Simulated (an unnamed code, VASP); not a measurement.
One calculation of LiReSe2, two programs

The input POSCAR:

```
LiReSe2
1.0
    1.8791587600      1.0849328200      6.8220634000
   -1.8791587600      1.0849328200      6.8220634000
    0.0000000000     -2.1698656400      6.8220634000
Li Re Se
1 1 2
Direct
    0.5000000000      0.5000000000      0.5000000000
    0.0000000000      0.0000000000      0.0000000000
    0.2667000000      0.2667000000      0.2667000000
    0.7333000000      0.7333000000      0.7333000000
```

File INCAR.step1:

```
PREC = Accurate
ENCUT = 520
ISMEAR = 0
SIGMA = 0.05
LREAL = F
LASPH = T
NELM = 150
ISPIN = 2
MAGMOM = 0.01 0 -0.01 -0.01
LMAXMIX = 4
LDAU = T
LDAUTYPE = 2
LDAUL = -1 2 -1
LDAUU = 0 3 0
LDAUJ = 0 0 0
NBANDS = 23
GGA = PE
ALGO = Normal
EDIFF = 1E-4
LWAVE = T
LCHARG = F
```

INCAR.step2

```
PREC = Accurate
ENCUT = 520
EDIFF = 1E-6
ISMEAR = 0
SIGMA = 0.05
LREAL = F
LASPH = T
NELM = 150
ALGO = Normal
ISIF = 2
LWAVE = F
LCHARG = F
ISPIN = 2
MAGMOM = 0.01 0 -0.01 -0.01
LORBIT = 11
LMAXMIX = 4
LDAU = T
LDAUTYPE = 2
LDAUL = -1 2 -1
LDAUU = 0 3 0
LDAUJ = 0 0 0
LDAUPRINT = 1
METAGGA = R2SCAN
LMIXTAU = T
NBANDS = 23
ISTART = 1
```

KPOINTS

```
Automatic mesh
0
Gamma
  6 6 6
```

Input for the unnamed code:

```yaml
crystal:
  lattice:
    - [1.87915876, 1.08493282, 6.8220634]
    - [-1.87915876, 1.08493282, 6.8220634]
    - [0.0, -2.16986564, 6.8220634]
  atoms:
    - { symbol: Li, position: [0.5, 0.5, 0.5] }
    - { symbol: Re, position: [0.0, 0.0, 0.0], spin: 0.3 }
    - { symbol: Se, position: [0.2667, 0.2667, 0.2667] }
    - { symbol: Se, position: [0.7333, 0.7333, 0.7333] }
basis:
  ecutwfc: 500
  ecutrho_ratio: 4
kpoints:
  mp_grid: { grid: [6, 6, 6] }
hamiltonian:
  xc: r2scan
  hubbard:
    sites:
      - { site: 1, l: d, u_eff: 3.0, starting_ns: [{ spin: up, occupation_matrix: s1up }, { spin: down, occupation_matrix: s1down }] }
    occupation_matrices:
      s1up:
        matrix:
          - [0.97, 0.0, 0.0, 0.0, 0.0]
          - [0.0, 0.02, 0.0, 0.0, 0.0]
          - [0.0, 0.0, 0.02, 0.0, 0.0]
          - [0.0, 0.0, 0.0, 0.02, 0.0]
          - [0.0, 0.0, 0.0, 0.0, 0.97]
      s1down:
        matrix:
          - [0.02, 0.0, 0.0, 0.0, 0.0]
          - [0.0, 0.02, 0.0, 0.0, 0.0]
          - [0.0, 0.0, 0.97, 0.0, 0.0]
          - [0.0, 0.0, 0.0, 0.02, 0.0]
          - [0.0, 0.0, 0.0, 0.0, 0.97]
    ns_hold: until_converged
scf:
  occupations: { method: gaussian, width: 0.05 }
  lower_state_search: "off"
  max_iter: 150
output:
  forces: true
  stress: true
  eigenvalues: true
  populations: true
  hubbard: { sites: [{ site: 1, l: d }] }
magnetization:
  spin_polarized: true
```

Alike in both runs: task single point; functional r2SCAN; k mesh 6 × 6 × 6; occupations gaussian, width 0.05 eV; collinear spin; Hubbard terms Re d U = 3.0 eV.

|  | VASP | unnamed code |
| --- | --- | --- |
| version | VASP 6.6.1 | unnamed code |
| potentials or method | VASP PAW PBE potentials, release 64 (Li_sv, Re, Se) | scalar-relativistic, plane waves, PAW |
| plane-wave cutoff (eV) | 520 | 500 |
| valence electrons in the cell | 22 | 50 |

|  | VASP | unnamed code | unnamed code less VASP |
| --- | --- | --- | --- |
| rms of the force components (eV/Å) | 0.153 | 0.395 | +0.2415 |
| net moment per atom (μB) | 0.00 | 0.00 | 0.000 |

VASP's potentials were made for PBE, not for r2SCAN. The programs project onto different local orbitals, so the same U acts differently, and such runs can settle in different states. Atom by atom the forces differ by 0.242 eV/Å (rms over components). VASP's potentials hold 22 valence electrons a cell and the unnamed code's 50, so a difference there can come from the potentials and not from the codes. The unnamed code's warnings: seeded moment not kept, specified occupation not kept, stability check not made, symmetry narrowed by occupation matrices.

Spin-orbit coupling is off throughout. Noted on VASP's run: the cutoff is under 1.25 times that of the potentials, so the pressure is a little rough.

Time and hardware:

|  | unnamed code | VASP |
| --- | --- | --- |
| wall time | 121 s | not given |
| run on | 4 threads | 1 core |
| processor | Arm Neoverse N1 | AMD EPYC 9R45 (Zen 5) |
| launch command | `dft run input.yaml --threads 4 --pin off --max-ram 6144MiB --backend cpu --events-out ev --progress --plain --runs-dir out` | `mpirun -np 1 vasp_std > vasp.out` |

Each run was timed once on a shared host, so it is rough. A run may also have computed things that aren't shown. The unnamed code was a development build.
